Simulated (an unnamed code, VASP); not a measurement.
## SiRu in VASP and in the unnamed code

INCAR

```
SYSTEM = SiRu
PREC = Accurate
ENCUT = 500
EDIFF = 1E-6
ISMEAR = 0
SIGMA = 0.1
LREAL = .FALSE.
LASPH = .TRUE.
NELM = 200
ALGO = Normal
ISIF = 2
LWAVE = .FALSE.
LCHARG = .FALSE.
ISPIN = 2
MAGMOM = 0 1
LORBIT = 11
LMAXMIX = 4
GGA = PE
NBANDS = 20
GGA_COMPAT = .FALSE.
```

File KPOINTS:

```
regular mesh
0
G
  6 6 6
  0 0 0
```

The input POSCAR:

```
SiRu
1.0
    2.9378362208      0.0000000000      0.0000000000
    0.0000000000      2.9378362208      0.0000000000
    0.0000000000      0.0000000000      2.9378362208
Si Ru
1 1
Direct
    0.0000000000      0.0000000000      0.0000000000
    0.5000000000      0.5000000000      0.5000000000
```

Input for the unnamed code:

```yaml
crystal:
  lattice:
    - [2.9378362208, 0.0, 0.0]
    - [0.0, 2.9378362208, 0.0]
    - [0.0, 0.0, 2.9378362208]
  atoms:
    - { symbol: Si, position: [0.0, 0.0, 0.0] }
    - { symbol: Ru, position: [0.5, 0.5, 0.5], spin: 1.0 }
basis:
  ecutwfc: 420
kpoints:
  mp_grid: { grid: [6, 6, 6] }
hamiltonian:
  xc: pbe
scf:
  occupations: { method: gaussian, width: 0.1 }
  lower_state_search: "off"
output:
  forces: true
  stress: true
  eigenvalues: true
  populations: true
magnetization:
  spin_polarized: true
```

Alike in both runs: task single point; functional PBE; k mesh 6 × 6 × 6; occupations gaussian, width 0.1 eV; collinear spin.

|  | VASP | unnamed code |
| --- | --- | --- |
| version | VASP 6.6.1 | unnamed code |
| potentials or method | VASP PAW PBE potentials, release 64 (Si, Ru_pv), cutoff 500 eV | scalar-relativistic, plane waves, PAW |
| valence electrons in the cell | 18 | 20 |

|  | VASP | unnamed code | unnamed code less VASP |
| --- | --- | --- | --- |
| gap on the k mesh at the Fermi level (eV) | none | none | - |
| pressure (GPa) | 0.0 | 0.0 | +0.02 |
| net moment per atom (μB) | 0.00 | 0.00 | 0.000 |

A gap of «none» marks a metal or a gap that the smearing closes. VASP's potentials hold 18 valence electrons a cell and the unnamed code's 20, so a difference there can come from the potentials and not from the codes. The unnamed code's warnings: seeded moment not kept.

Time and hardware:

|  | VASP | unnamed code |
| --- | --- | --- |
| wall time | not given | 1.3 s |
| run on | 1 core | 1 thread |
| processor | Intel Xeon Platinum 8259CL (Skylake/Cascade Lake) | Intel Xeon Platinum 8488C (Sapphire Rapids) |
| launch command | `mpirun -np 1 vasp_std > vasp.out` | `dft run input.yaml --threads 1 --pin off --max-ram 2560MiB --backend cpu --events-out ev --progress --plain --runs-dir out` |

Each run was timed once on a host shared with other jobs, which can slow it. A time includes anything else that the run computed. The unnamed code was a development build. These times show the scale of the cost.
